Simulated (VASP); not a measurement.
Wanted: the native input for a VASP 6.6.1 run.

- Task: single point
- Functional: PBEsol
- Potentials or basis: VASP PAW PBE potentials, release 64 (Be, S, Se)
- Cutoff: 520 eV
- k mesh: 4 × 4 × 1
- Occupations: fermi-dirac, width 0.05 eV
- Spin: no spin polarisation
- Dipole correction: no
- Further INCAR settings: LREAL = Auto; ALGO = Normal; EDIFF = 1e-07; NBANDS = 56

The structure of Be5Se2S3 (an interface model) lies in POSCAR:

```
Be5Se2S3
1.0
    2.5644110000      2.5644110000      0.0000000000
   -2.5644110000      2.5644110000      0.0000000000
    0.0000000000      0.0000000000     24.1172790000
Be S Se
10 6 4
Direct
    0.0117140000      0.0014350000      0.0022210000
    0.9956440000      0.9687740000      0.1889690000
    0.9417320000      0.9976490000      0.3791140000
    0.9739260000      0.0107410000      0.5783580000
    0.9982710000      0.0013130000      0.7831660000
    0.5083380000      0.5198420000      0.0967870000
    0.4881290000      0.4695720000      0.2910500000
    0.5128720000      0.4905970000      0.4828380000
    0.5050920000      0.4958710000      0.6837680000
    0.4812320000      0.5174120000      0.8975860000
    0.4968140000      0.9881160000      0.0438970000
    0.4665170000      0.9960250000      0.2397250000
    0.5092550000      0.0140810000      0.4325690000
    0.9697880000      0.5128100000      0.1465360000
    0.9805680000      0.4995340000      0.3374360000
    0.9725710000      0.4515330000      0.5314400000
    0.4959040000      0.0300130000      0.6259950000
    0.5163880000      0.9861890000      0.8395840000
    0.0104850000      0.4919140000      0.7314120000
    0.9814870000      0.4736300000      0.9422870000
```

One way to write it, as run:

INCAR

```
SYSTEM = Be5Se2S3
PREC = Accurate
ENCUT = 520
EDIFF = 1E-7
ISMEAR = -1
SIGMA = 0.05
LREAL = Auto
LASPH = .TRUE.
NELM = 80
ALGO = Normal
ISIF = 2
LWAVE = .FALSE.
LCHARG = .FALSE.
GGA = PS
NBANDS = 56
```

KPOINTS

```
regular mesh
0
G
  4 4 1
  0 0 0
```

Potentials or basis: VASP PAW PBE potentials, release 64 (Be, S, Se).

Command:

```sh
$ cat potpaw_PBE.64/Be/POTCAR potpaw_PBE.64/S/POTCAR potpaw_PBE.64/Se/POTCAR > POTCAR
$ mpirun -np 1 vasp_std > vasp.out
```

It gave:

| Item | Value |
| --- | --- |
| Pressure | -1.6 GPa |
| Largest force | 2.287 eV/Å |
| Band gap on the k mesh | 1.55 eV |

Caveat: the k points lie up to 0.43 Å⁻¹ apart; the PAW data sets were made with another functional, which shifts forces and pressure a little.

It took 13 min on 1 thread of Intel Xeon 8259CL, on a shared host, peak memory 0.38 GiB.
